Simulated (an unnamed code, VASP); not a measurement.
# Two plane-wave programs on SnSe2

File POSCAR:

```
SnSe2
1.0
    3.8249656978      0.0000000000      0.0000000000
   -1.9124828489      3.3125174629      0.0000000000
    0.0000000000      0.0000000000      6.2235738072
Sn Se
1 2
Direct
    0.0000000000      0.0000000000      0.0000000000
    0.3333333333      0.6666666667      0.2527795579
    0.6666666667      0.3333333333      0.7472204421
```

File INCAR.step1:

```
ALGO = Normal
EDIFF = 1E-4
ENCUT = 600
GGA = PE
ISMEAR = 0
LASPH = T
LCHARG = F
LREAL = F
LWAVE = T
NELM = 60
PREC = Accurate
SIGMA = 0.01
```

File INCAR.step2:

```
ALGO = Normal
EDIFF = 1E-7
EDIFFG = -0.001
ENCUT = 600
IBRION = 2
ISIF = 3
ISMEAR = 0
ISTART = 1
IVDW = 12
LASPH = T
LCHARG = F
LMIXTAU = T
LREAL = F
LWAVE = F
METAGGA = R2SCAN
NELM = 60
NSW = 80
PREC = Accurate
SIGMA = 0.01
VDW_A1 = 0.49484001
VDW_A2 = 5.73083694
VDW_S6 = 1.0
VDW_S8 = 0.78981345
```

File KPOINTS:

```
k-points
0
Gamma
  9 9 6
```

Input for the unnamed code:

```yaml
crystal:
  lattice:
    - [3.8249656978, 0.0, 0.0]
    - [-1.9124828489, 3.3125174629, 0.0]
    - [0.0, 0.0, 6.2235738072]
  atoms:
    - { symbol: Sn, position: [0.0, 0.0, 0.0] }
    - { symbol: Se, position: [0.3333333333, 0.6666666667, 0.2527795579] }
    - { symbol: Se, position: [0.6666666667, 0.3333333333, 0.7472204421] }
basis:
  ecutwfc: 500
kpoints:
  mp_grid: { grid: [9, 9, 6] }
hamiltonian:
  xc: r2scan
  dispersion: d3bj
scf:
  occupations: { method: fixed }
output:
  forces: true
  stress: true
  eigenvalues: true
relax:
  adjacent_minimum: "off"
  f_tol: 0.001
  max_steps: 60
  cell: { stress_tol: 0.01 }
```

Alike in both runs: task relaxation of cell and atoms; functional r2SCAN; dispersion D3(BJ); k mesh 9 × 9 × 6; no spin polarisation.

```csv
,VASP,unnamed code
version,VASP 6.6.1,unnamed code
potentials or method,"VASP PAW PBE potentials, release 64 (Sn_d, Se)","scalar-relativistic, plane waves, PAW"
plane-wave cutoff (eV),600,500
occupations,"gaussian, width 0.01 eV",fixed
valence electrons in the cell,26,46
```

```tsv
	VASP	unnamed code	unnamed code less VASP
gap on the k mesh at the Fermi level, each at its own relaxed structure (eV)	0.94	0.94	+0.005
relaxed volume (Å³/atom)	26.31	26.30	-0.007
relaxed length of the cell vector where the two differ most in proportion (Å)	3.826	3.825	-0.0010
```

VASP's potentials were made for PBE, not for r2SCAN. VASP's potentials hold 26 valence electrons a cell and the unnamed code's 46, so a difference there can come from the potentials and not from the codes. The unnamed code's warnings: dispersion damping borrowed.

Run times:

- unnamed code: 112 s of wall time on 2 threads of an AMD EPYC (Zen 3), started by `dft run input.yaml --threads 2 --pin off --max-ram 5120MiB --backend cpu --events-out ev --progress --plain --runs-dir out`.

Each time is that of a single run on a shared host, so it is rough. The unnamed code's time covers its whole relaxation, of 5 steps. The unnamed code was a development build.
